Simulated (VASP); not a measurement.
# Nb2AlB5 (P4/mmm) in VASP: single point with PBE

Aim: the single point of Nb2AlB5 with PBE.

Everything below comes from runs of VASP 6.6.1. Logs are shortened: lines on timing, memory, paths and dates and some standing lists are left out, and cuts for length are marked.

## (1) The cell of the first run

Symmetry: P4/mmm, No. 123, tetragonal system. The conventional cell has a = 4.381 Å, b = 4.381 Å, c = 4.754 Å, α = 90.00°, β = 90.00°, γ = 90.00°. Within 3.1 Å of Al (site symmetry 4/mmm) lie 2 Nb at 2.38 Å and 12 B at 2.64 to 3.10 Å. Within 3.1 Å of Nb (site symmetry 4/mmm) lie 10 B at 2.37 to 2.38 Å and 4 Nb at 3.10 Å. Nb (site symmetry 4/mmm) has 8 B at 2.37 Å and 2 Al at 2.38 Å and 4 Nb at 3.10 Å within 3.1 Å. Within 2.4 Å of B (site symmetry 2mm) lie 1 B at 1.80 Å and 4 Nb at 2.37 Å. B (site symmetry 4/mmm) has 2 Nb at 2.38 Å and 8 B at 2.64 Å and 4 Al at 3.10 Å within 3.1 Å.

The cell was generated, and may not be a known phase.

## (2) Single point, PBE

File INCAR:

```
PREC     = Accurate       # precision mode
ENCUT    = 500            # plane-wave cutoff, eV
EDIFF    = 1E-6           # SCF threshold, eV
ISMEAR   = 0              # smearing method
SIGMA    = 0.2            # smearing width, eV
LREAL    = F              # projectors in reciprocal space
LASPH    = T              # aspherical terms in the spheres
NELM     = 120            # most SCF steps
ALGO     = Normal         # electronic algorithm
ISIF     = 2              # what is computed and relaxed
LWAVE    = F              # write WAVECAR
LCHARG   = T              # write CHGCAR
GGA      = PE             # functional
LELF     = T              # ELF
LVHAR    = T            
NBANDS   = 32             # bands
GGA_COMPAT= F
```

File KPOINTS:

```
Automatic mesh
0
Gamma
  3 3 4
```

File POSCAR:

```
Nb2AlB5
1.0
    4.3809953257      0.0000000000      0.0000000000
    0.0000000000      4.3809953257      0.0000000000
    0.0000000000      0.0000000000      4.7535124657
Al Nb B
1 2 5
Direct
    0.0000000000      0.0000000000      0.0000000000
    0.5000000000      0.5000000000      0.5000000000
    0.0000000000      0.0000000000      0.5000000000
    0.0000000000      0.5000000000      0.6896920429
    0.5000000000      0.0000000000      0.6896920429
    0.0000000000      0.5000000000      0.3103079571
    0.5000000000      0.0000000000      0.3103079571
    0.5000000000      0.5000000000      0.0000000000
```

Potentials or basis: VASP PAW PBE potentials, release 64 (Al, Nb_sv, B).

Launch:

```console
$ cat potpaw_PBE.64/Al/POTCAR potpaw_PBE.64/Nb_sv/POTCAR potpaw_PBE.64/B/POTCAR > POTCAR
$ mpirun -np 1 vasp_std > vasp.out
```

OUTCAR:

```text
PREC = Accurate
   ENCUT = 500
   EDIFF = 1E-6
   ISMEAR = 0
   LREAL = F
   LASPH = T
   NELM = 120
   ISIF = 2
   GGA = PE

 ion  position               nearest neighbor table
   1  0.000  0.000  0.000-   3 2.38   3 2.38   5 2.64   6 2.64   7 2.64   4 2.64   4 2.64   6 2.64
                             5 2.64   7 2.64
   2  0.500  0.500  0.500-   4 2.37   5 2.37   6 2.37   7 2.37   5 2.37   7 2.37   4 2.37   6 2.37
                             8 2.38   8 2.38
   3  0.000  0.000  0.500-   4 2.37   5 2.37   6 2.37   7 2.37   4 2.37   6 2.37   5 2.37   7 2.37
                             1 2.38   1 2.38
   4  0.000  0.500  0.690-   6 1.80   3 2.37   2 2.37   3 2.37   2 2.37   1 2.64   1 2.64
   5  0.500  0.000  0.690-   7 1.80   3 2.37   2 2.37   2 2.37   3 2.37   1 2.64   1 2.64
   6  0.000  0.500  0.310-   4 1.80   3 2.37   2 2.37   3 2.37   2 2.37   1 2.64   1 2.64
   7  0.500  0.000  0.310-   5 1.80   3 2.37   2 2.37   2 2.37   3 2.37   1 2.64   1 2.64
   8  0.500  0.500  0.000-   2 2.38   2 2.38

  LATTYP: Found a simple tetragonal cell.
 ALAT       =     4.3809953257
 C/A-ratio  =     1.0850302528

  Lattice vectors:

 A1 = (   4.3809953257,   0.0000000000,   0.0000000000)
 A2 = (   0.0000000000,   4.3809953257,   0.0000000000)
 A3 = (   0.0000000000,   0.0000000000,   4.7535124657)

Analysis of symmetry for initial positions (statically):
=====================================================================
 Subroutine PRICEL returns:
 Original cell was already a primitive cell.

 Routine SETGRP: Setting up the symmetry group for a
 simple tetragonal supercell.

 Subroutine GETGRP returns: Found 16 space group operations
 (whereof 16 operations were pure point group operations)
 out of a pool of 16 trial point group operations.

The static configuration has the point symmetry D_4h.

Analysis of symmetry for dynamics (positions and initial velocities):
=====================================================================
 Subroutine PRICEL returns:
 Original cell was already a primitive cell.

 Routine SETGRP: Setting up the symmetry group for a
 simple tetragonal supercell.

 Subroutine GETGRP returns: Found 16 space group operations
 (whereof 16 operations were pure point group operations)
 out of a pool of 16 trial point group operations.

The dynamic configuration has the point symmetry D_4h.

 Subroutine INISYM returns: Found 16 space group operations
 (whereof 16 operations are pure point group operations),
 and found     1 'primitive' translations

----------------------------------------------------------------------------------------

                                     Primitive cell

  volume of cell :      91.2347

  direct lattice vectors                    reciprocal lattice vectors
     4.380995326  0.000000000  0.000000000     0.228258632  0.000000000  0.000000000
     0.000000000  4.380995326  0.000000000     0.000000000  0.228258632  0.000000000
     0.000000000  0.000000000  4.753512466     0.000000000  0.000000000  0.210370754

  length of vectors
     4.380995326  4.380995326  4.753512466     0.228258632  0.228258632  0.210370754

  position of ions in fractional coordinates (direct lattice)
     0.000000000  0.000000000  0.000000000
     0.500000000  0.500000000  0.500000000
     0.000000000  0.000000000  0.500000000
     0.000000000  0.500000000  0.689692043
     0.500000000  0.000000000  0.689692043
     0.000000000  0.500000000  0.310307957
     0.500000000  0.000000000  0.310307957
     0.500000000  0.500000000  0.000000000

  ion indices of the primitive-cell ions
   primitive index   ion index
                 1           1
                 2           2
                 3           3
                 4           4
                 5           5
                 6           6
                 7           7
                 8           8

----------------------------------------------------------------------------------------

 KPOINTS: Automatic mesh

Automatic generation of k-mesh.
 Grid dimensions read from file:
 generate k-points for:    3    3    4

 Generating k-lattice:

  Cartesian coordinates                     Fractional coordinates (reciprocal lattice)
     0.076086211  0.000000000  0.000000000     0.333333333  0.000000000  0.000000000
     0.000000000  0.076086211  0.000000000     0.000000000  0.333333333  0.000000000
     0.000000000  0.000000000  0.052592688     0.000000000  0.000000000  0.250000000

  Length of vectors
     0.076086211  0.076086211  0.052592688

  Shift w.r.t. Gamma in fractional coordinates (k-lattice)
     0.000000000  0.000000000  0.000000000

 Subroutine IBZKPT returns following result:
 ===========================================

 Found      9 irreducible k-points:

 Following reciprocal coordinates:
            Coordinates               Weight
  0.000000  0.000000  0.000000      1.000000
  0.333333  0.000000  0.000000      4.000000
  0.333333  0.333333  0.000000      4.000000
  0.000000  0.000000  0.250000      2.000000
  0.333333  0.000000  0.250000      8.000000
  0.333333  0.333333  0.250000      8.000000
  0.000000  0.000000  0.500000      1.000000
  0.333333  0.000000  0.500000      4.000000
  0.333333  0.333333  0.500000      4.000000
   k-points           NKPTS =      9   k-points in BZ     NKDIM =      9   number of bands    NBANDS=     32
   number of dos      NEDOS =    301   number of ions     NIONS =      8
   total plane-waves  NPLWV =  36864
   dimension x,y,z NGX =    32 NGY =   32 NGZ =   36
   dimension x,y,z NGXF=    64 NGYF=   64 NGZF=   72
   ions per type =               1   2   5
   NGX,Y,Z   is equivalent  to a cutoff of  12.14, 12.14, 12.59 a.u.
   NGXF,Y,Z  is equivalent  to a cutoff of  24.29, 24.29, 25.18 a.u.
 SYSTEM =  unknown system
   PREC   = accura    normal or accurate (medium, high low for compatibility)
   ISTART =      0    job   : 0-new  1-cont  2-samecut
   ICHARG =      2    charge: 1-file 2-atom 10-const
   ISPIN  =      1    spin polarized calculation?
   LNONCOLLINEAR =      F non collinear calculations
   LSORBIT =      F    spin-orbit coupling
   LASPH  =      T    aspherical Exc in radial PAW
   ENCUT  =  500.0 eV  36.75 Ry    6.06 a.u.   7.99  7.99  8.67*2*pi/ulx,y,z
   NELM   =    120;   NELMIN=  2; NELMDL= -5     # of ELM steps
   EDIFF  = 0.1E-05   stopping-criterion for ELM
   LREAL  =      F    real-space projection
   EDIFFG = 0.1E-04   stopping-criterion for IOM
   NSW    =      0    number of steps for IOM
   IBRION =     -1    ionic relax: 0-MD 1-quasi-New 2-CG
   NFREE  =      0    steps in history (QN), initial steepest desc. (CG)
   ISIF   =      2    stress and relaxation
   ISYM   =      2    0-nonsym 1-usesym 2-fastsym
   POTIM  = 0.5000    time-step for ionic-motion
   TEBEG  =    0.0;   TEEND  =   0.0 temperature during run
   PSTRESS=    0.0 pullay stress
   NELECT =      44.0000    total number of electrons
   NUPDOWN=      -1.0000    fix difference up-down
   EMIN   =  10.00;   EMAX   =-10.00  energy-range for DOS
   EFERMI =   0.00;   METHOD = LEGACY
   ISMEAR =     0;   SIGMA  =   0.20  broadening in eV -4-tet -1-fermi 0-gaus
   EFERMI_NEDOS =   21; number of points for ismear=-14 and -15
   IALGO  =     38    algorithm
   IMIX   =      4    mixing-type and parameters
     AMIX     =   0.40;   BMIX     =  1.00
     AMIX_MAG =   1.60;   BMIX_MAG =  1.00
  volume/ion in A,a.u.               =      11.40        76.96
  Fermi-wavevector in a.u.,A,eV,Ry     =   1.283824  2.426076 22.425194  1.648205
  Thomas-Fermi vector in A             =   2.416054
   LORBIT       =      0    0 simple, 1 ext, 2 COOP (PROOUT), +10 PAW based schemes
   GGA     = PE    functional components
   LHFCALC =     F    Hartree Fock is set to
   AEXX    =    0.0000 exact exchange contribution
   IVDW    =     0    specifies the selected vdW correction
   LEPSILON=     F    determine dielectric tensor
   LRPA    =     F    only Hartree local field effects (RPA)
 non-spin polarized calculation
 Gauss-broadening in eV      SIGMA  =   0.20
  energy-cutoff  :      500.00
  volume of cell :       91.23
 maximum number of plane-waves:      2331
 NGX is ok and might be reduce to    32

 number of electron      43.9999998 magnetization

 Free energy of the ion-electron system (eV)
  ---------------------------------------------------
  ext. energy  EPLUGINS =         0.00000000
  ---------------------------------------------------
  free energy    TOTEN  =       -53.50949364 eV

  energy without entropy =      -53.48197225  energy(sigma->0) =      -53.49573294

 E-fermi :   8.4640     XC(G=0): -11.7134

 val. band max:        8.1884258621   @ k =   0.3333   0.0000   0.0000
 cond. band min:       8.5603532546   @ k =   0.0000   0.0000   0.2500
 fundamental gap:      0.3719273925
 Fermi energy:         8.4639732861

 k-point     1 :       0.0000    0.0000    0.0000
  band No.  band energies     occupation
      1     -46.1941      2.00000
      2     -45.7421      2.00000
      3     -22.4900      2.00000
      4     -22.4900      2.00000
      5     -22.3455      2.00000
      6     -22.0748      2.00000
[... 24 lines left out ...]
     31      13.0220      0.00000
     32      14.6579      0.00000

 k-point     2 :       0.3333    0.0000    0.0000
  band No.  band energies     occupation
      1     -46.1904      2.00000
      2     -45.7457      2.00000
      3     -22.4365      2.00000
      4     -22.4202      2.00000
      5     -22.3340      2.00000
      6     -22.0872      2.00000
[... 24 lines left out ...]
     31      13.3553      0.00000
     32      13.5466      0.00000
[... 208 lines left out ...]
     31      12.8153      0.00000
     32      13.2747      0.00000

 k-point     9 :       0.3333    0.3333    0.5000
  band No.  band energies     occupation
      1     -46.1892      2.00000
      2     -45.7454      2.00000
      3     -22.5516      2.00000
      4     -22.4705      2.00000
      5     -22.3334      2.00000
      6     -22.1076      2.00000
[... 24 lines left out ...]
     31      13.4341      0.00000
     32      13.4807      0.00000

------------------------ aborting loop because EDIFF is reached ----------------------------------------

  FORCE on cell =-STRESS in cart. coord.  units (eV):
  Direction    XX          YY          ZZ          XY          YZ          ZX
  --------------------------------------------------------------------------------------
  -------------------------------------------------------------------------------------
  Total       -0.1298339     -0.1298339     -0.0977738      0.0000000     -0.0000000      0.0000000
  in kB       -2.2800195     -2.2800195     -1.7170105      0.0000000     -0.0000000      0.0000000
  external PRESSURE =      -2.0923498 kB  Pullay stress =       0.0000000 kB

 VOLUME and BASIS-vectors are now :
 -----------------------------------------------------------------------------
  energy-cutoff  :      500.00
  volume of cell :       91.23
      direct lattice vectors                 reciprocal lattice vectors
     4.380995326  0.000000000  0.000000000     0.228258632  0.000000000  0.000000000
     0.000000000  4.380995326  0.000000000     0.000000000  0.228258632  0.000000000
     0.000000000  0.000000000  4.753512466     0.000000000  0.000000000  0.210370754

 POSITION                                       TOTAL-FORCE (eV/Angst)
 -----------------------------------------------------------------------------------
      0.00000      0.00000      0.00000        -0.000000      0.000000      0.000000
      2.19050      2.19050      2.37676        -0.000000      0.000000      0.000000
      0.00000      0.00000      2.37676        -0.000000      0.000000      0.000000
      0.00000      2.19050      3.27846        -0.000000      0.000000      0.002393
      2.19050      0.00000      3.27846         0.000000     -0.000000      0.002393
      0.00000      2.19050      1.47505         0.000000      0.000000     -0.002393
      2.19050      0.00000      1.47505        -0.000000     -0.000000     -0.002393
      2.19050      2.19050      0.00000        -0.000000      0.000000      0.000000
 -----------------------------------------------------------------------------------
    total drift:                                0.000000      0.000000     -0.000000

  FREE ENERGIE OF THE ION-ELECTRON SYSTEM (eV)
  ---------------------------------------------------
  free  energy   TOTEN  =       -53.5094936400 eV

  energy  without entropy=      -53.4819722479  energy(sigma->0) =      -53.49573294
```

Run time: 26 s. Hardware: 1 thread of Intel Xeon 8481C, shared host; peak memory 0.19 GiB.

What came out:

```
Free energy            : -53.5095 eV
Pressure               : -0.2 GPa
Band gap on the k mesh : zero (bands 22 and 23 overlap by 0.45 eV)
```

Forces on the atoms (eV/Å):
```
Al   0.000  0.000  0.000
Nb   0.000  0.000  0.000
Nb   0.000  0.000  0.000
B    0.000  0.000  0.002
B    0.000  0.000  0.002
B    0.000  0.000 -0.002
B    0.000  0.000 -0.002
B    0.000  0.000  0.000
```

Levels at points of the mesh, in eV from the Fermi level:
| k point | band 20 | band 21 | band 22 | band 23 | band 24 | band 25 |
| --- | --- | --- | --- | --- | --- | --- |
| (0.00, 0.00, 0.00) | -1.20 | -0.29 | -0.29 | 0.10 | 0.10 | 1.63 |
| (0.00, 0.00, 0.50) | -1.81 | -1.09 | -1.09 | 1.00 | 1.00 | 1.96 |

Caveat: the k points lie up to 0.48 Å⁻¹ apart.

The gap in the log of VASP goes by the Fermi energy; the results here count the filled bands.